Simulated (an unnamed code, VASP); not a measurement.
**Two plane-wave programs on InAs**

The input INCAR:

```
SYSTEM = InAs
ALGO = Normal
DIPOL = 0.5 0.5 0.390
EDIFF = 1E-6
ENCUT = 400
GGA = PE
GGA_COMPAT = .FALSE.
IDIPOL = 3
ISIF = 2
ISMEAR = -1
IVDW = 12
LASPH = .TRUE.
LCHARG = .TRUE.
LDIPOL = .TRUE.
LELF = .TRUE.
LREAL = .FALSE.
LVACPOTAV = .TRUE.
LVHAR = .TRUE.
LWAVE = .FALSE.
NBANDS = 26
NELM = 120
NELMDL = -8
PREC = Accurate
SIGMA = 0.05
```

File KPOINTS:

```
k-points
0
G
  6 6 1
  0 0 0
```

Contents of POSCAR:

```
InAs
1.0
    4.3353547912      0.0000000000      0.0000000000
   -2.1676773956      3.7545273836      0.0000000000
    0.0000000000      0.0000000000     18.8390652132
In As
2 2
Direct
    0.3333333333      0.6666666667      0.2744049425
    0.4444444444      1.2222222222      0.5403168946
    0.6666666667      0.3333333333      0.2388653550
    0.7777777778      0.8888888889      0.5047773071
```

Input for the unnamed code:

```yaml
crystal:
  lattice:
    - [4.3353547912, 0.0, 0.0]
    - [-2.1676773956, 3.7545273836, 0.0]
    - [0.0, 0.0, 18.8390652132]
  atoms:
    - { symbol: In, position: [0.3333333333, 0.6666666667, 0.2744049425] }
    - { symbol: As, position: [0.6666666667, 0.3333333333, 0.238865355] }
    - { symbol: In, position: [0.4444444444, 1.2222222222, 0.5403168946] }
    - { symbol: As, position: [0.7777777778, 0.8888888889, 0.5047773071] }
basis:
  ecutwfc: 420
kpoints:
  mp_grid: { grid: [6, 6, 1] }
hamiltonian:
  xc: pbe
  pseudopotentials: { kind: paw, paw: { folder: soft_1 } }
  dispersion: d3bj
scf:
  occupations: { method: fermi_dirac, width: 0.1 }
output:
  forces: true
  eigenvalues: true
efield:
  axis: 3
  dipole_correction: true
  ramp_width: 0.04
accuracy: high
```

Alike in both runs: task single point; functional PBE; dispersion D3(BJ); k mesh 6 × 6 × 1; no spin polarisation.

```csv
,VASP,unnamed code
version,VASP 6.6.1,unnamed code
potentials or method,"VASP PAW PBE potentials, release 64 (In_d, As), cutoff 400 eV","scalar-relativistic, plane waves, PAW"
occupations,"fermi-dirac, width 0.05 eV","fermi-dirac, width 0.1 eV"
valence electrons in the cell,36,56
```

|  | VASP | unnamed code | unnamed code less VASP |
| --- | --- | --- | --- |
| gap on the k mesh at the Fermi level (eV) | 0.18 | 0.29 | +0.105 |
| rms of the force components (eV/Å) | 0.046 | 0.048 | +0.0014 |

VASP's potentials hold 36 valence electrons a cell and the unnamed code's 56, so a difference there can come from the potentials and not from the codes.

Run times:

- unnamed code: 11 s of wall time on 1 thread of an Arm Neoverse V2, started by `dft run input.yaml --threads 1 --pin off --max-ram 3072MiB --backend cpu --events-out ev --progress --plain --runs-dir out`.

Each time is that of a single run on a shared host, so it is rough. A time includes anything else that the run computed. The unnamed code was a development build. These times show the scale of the cost.
